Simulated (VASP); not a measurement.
Set up this calculation in VASP 6.6.1, as the native input.

- Task: single point
- Functional: r2SCAN
- Potentials or basis: VASP PAW PBE potentials, release 64 (Ta_pv, N)
- Cutoff: 520 eV
- k mesh: 18 × 18 × 14
- Occupations: gaussian, width 0.1 eV
- Spin: no spin polarisation
- Dipole correction: no
- Further INCAR settings: ALGO = Normal; EDIFF = 1e-06; NBANDS = 15

TaN:

```
Ta N
1.0
     3.03659    0.00000    0.00000
    -1.51829    2.62976    0.00000
     0.00000    0.00000    2.96666
Ta N
1 1
Direct
  0.33333 0.66667 0.50000
  0.00000 0.00000 0.00000
```

The input as run:

POSCAR

```
TaN
1.0
    3.0365855747      0.0000000000      0.0000000000
   -1.5182927874      2.6297602484      0.0000000000
    0.0000000000      0.0000000000      2.9666603948
Ta N
1 1
Direct
    0.3333333333      0.6666666667      0.5000000000
    0.0000000000      0.0000000000      0.0000000000
```

INCAR.step1

```
  PREC = Accurate
  ENCUT = 520
  ISMEAR = 0
  SIGMA = 0.1
  LREAL = F
  LASPH = T
  NELM = 100
  NBANDS = 15
  GGA = PE
  ALGO = Normal
  EDIFF = 1E-4
  LWAVE = T
  LCHARG = F
```

INCAR.step2

```
  PREC = Accurate
  ENCUT = 520
  EDIFF = 1E-6
  ISMEAR = 0
  SIGMA = 0.1
  LREAL = F
  LASPH = T
  NELM = 100
  ALGO = Normal
  ISIF = 2
  LWAVE = F
  LCHARG = F
  METAGGA = R2SCAN
  LMIXTAU = T
  NBANDS = 15
  ISTART = 1
```

KPOINTS

```
Automatic mesh
0
Gamma
  18 18 14
```

Potentials or basis: VASP PAW PBE potentials, release 64 (Ta_pv, N).

The run is started by

```sh
$ cat potpaw_PBE.64/Ta_pv/POTCAR potpaw_PBE.64/N/POTCAR > POTCAR
$ cp INCAR.step1 INCAR
$ mpirun -np 1 vasp_std > vasp.out
$ cp INCAR.step2 INCAR
$ mpirun -np 1 vasp_std > vasp.out
```

It gave:

```yaml
Pressure: -26.8 GPa
Band_gap_on_the_k_mesh: zero (bands 8 and 9 overlap by 0.23 eV)
```

Caveat: the cell stands under tension; the PAW data sets were made with another functional, which shifts forces and pressure a little; spin-orbit coupling is left out, which moves the levels of the heavy elements.

Wall time 3.9 min on 1 thread of Intel(R) Xeon(R) Platinum 8375C CPU @ 2.90GHz (Ice Lake), on a shared host, peak memory 0.23 GiB.
